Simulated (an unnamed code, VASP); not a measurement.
**SiS2: VASP beside the unnamed code**

Contents of POSCAR:

```
SiS2
1.0
   -2.7433908125      4.8180676592      2.6108649309
    2.7433908125     -4.8180676592      2.6108649309
    2.7433908125      4.8180676592     -2.6108649309
Si S
2 4
Direct
    0.7500000000      0.7500000000      0.0000000000
    0.2500000000      0.2500000000      0.0000000000
    0.1206809273      0.2168550175      0.3375359448
    0.8793190727      0.7831449825      0.6624640552
    0.6206809273      0.2831449825      0.9038259097
    0.3793190727      0.7168550175      0.0961740903
```

The input INCAR.step1:

```
PREC = Accurate ; ENCUT = 400
EDIFF = 1E-5 ; ISMEAR = 0
SIGMA = 0.01 ; LREAL = False
LASPH = True ; NELM = 120
ALGO = Normal ; ISIF = 2
LWAVE = True ; LCHARG = False
GGA = PE ; NBANDS = 25
GGA_COMPAT = False ; KPAR = 4
```

File INCAR.step2:

```
PREC = Accurate ; ENCUT = 400
EDIFF = 1E-6 ; ISMEAR = 0
SIGMA = 0.01 ; LREAL = False
LASPH = True ; NELM = 120
ALGO = Normal ; ISIF = 2
LWAVE = False ; LCHARG = False
GGA = PE ; LHFCALC = True
HFSCREEN = 0.2079 ; PRECFOCK = Normal
ISTART = 1 ; NBANDS = 25
GGA_COMPAT = False ; KPAR = 4
```

File KPOINTS:

```
regular mesh
0
Gamma
  4 4 4
```

Input for the unnamed code:

```yaml
crystal:
  lattice:
    - [-2.7433908125, 4.8180676592, 2.6108649309]
    - [2.7433908125, -4.8180676592, 2.6108649309]
    - [2.7433908125, 4.8180676592, -2.6108649309]
  atoms:
    - { symbol: Si, position: [0.75, 0.75, 0.0] }
    - { symbol: Si, position: [0.25, 0.25, 0.0] }
    - { symbol: S, position: [0.1206809273, 0.2168550175, 0.3375359448] }
    - { symbol: S, position: [0.8793190727, 0.7831449825, 0.6624640552] }
    - { symbol: S, position: [0.6206809273, 0.2831449825, 0.9038259097] }
    - { symbol: S, position: [0.3793190727, 0.7168550175, 0.0961740903] }
kpoints:
  mp_grid: { grid: [4, 4, 4] }
  band_path:
    path:
      - [0.0, 0.0, 0.0]
      - [0.5, -0.5, 0.5]
      - [0.3310530906, -0.3310530906, 0.6689469094]
      - [-0.3310530906, 0.3310530906, 0.3310530906]
      - [0.3321356756, 0.3321356756, -0.3321356756]
      - [0.6678643244, -0.3321356756, 0.3321356756]
      - [0.0, 0.5, 0.0]
      - [0.25, 0.25, 0.25]
      - [0.5, 0.0, 0.0]
      - [0.286458, -0.286458, -0.286458]
      - [0.401042, 0.401042, -0.401042]
    npoints: 1
hamiltonian:
  xc: hse06
scf:
  occupations: { method: fixed }
  n_extra_bands: 5
output:
  forces: true
  stress: true
  eigenvalues: true
```

Change from the starting cell: uniaxial_z strain -5.5%.

Alike in both runs: task single point; functional HSE06; k mesh 4 × 4 × 4; no spin polarisation.

|  | VASP | unnamed code |
| --- | --- | --- |
| version | VASP 6.6.1 | unnamed code |
| potentials or method | VASP PAW PBE potentials, release 64 (Si, S) | plane waves, PAW |
| plane-wave cutoff (eV) | 400 | 420 |
| occupations | gaussian, width 0.01 eV | fixed |
| valence electrons in the cell | 32 | 32 |

VASP gave:

| Item | Value |
| --- | --- |
| gap on the k mesh at the Fermi level (eV) | 3.83 |
| pressure (GPa) | 3.0 |
| traceless stress, the component that is largest in VASP (GPa) | 5.10 |
| rms of the force components (eV/Å) | 0.146 |

Task: Which values does the unnamed code return?

Result: gap on the k mesh at the Fermi level (eV): 3.83; pressure (GPa): 3.5; traceless stress, the component that is largest in VASP (GPa): 5.18; rms of the force components (eV/Å): 0.105.

Atom by atom the forces differ by 0.042 eV/Å (rms over components). The unnamed code's warnings: stress exchange threshold loose, stress scf threshold loose.

Run times:

|  | VASP | unnamed code |
| --- | --- | --- |
| wall time | not given | 41 s |
| run on | 4 cores (one MPI rank each) | 4 threads |
| processor | AMD EPYC 7R13 (Zen 3) | Intel Xeon 6975P-C (Granite Rapids) |
| launch command | `mpirun -np 4 vasp_std > vasp.out` | `dft run input.yaml --threads 4 --pin off --max-ram 5529MiB --backend cpu --events-out ev --progress --plain --runs-dir out` |

Each time is that of a single run on a shared host, so it is rough. A time includes anything else that the run computed. The unnamed code was a development build.
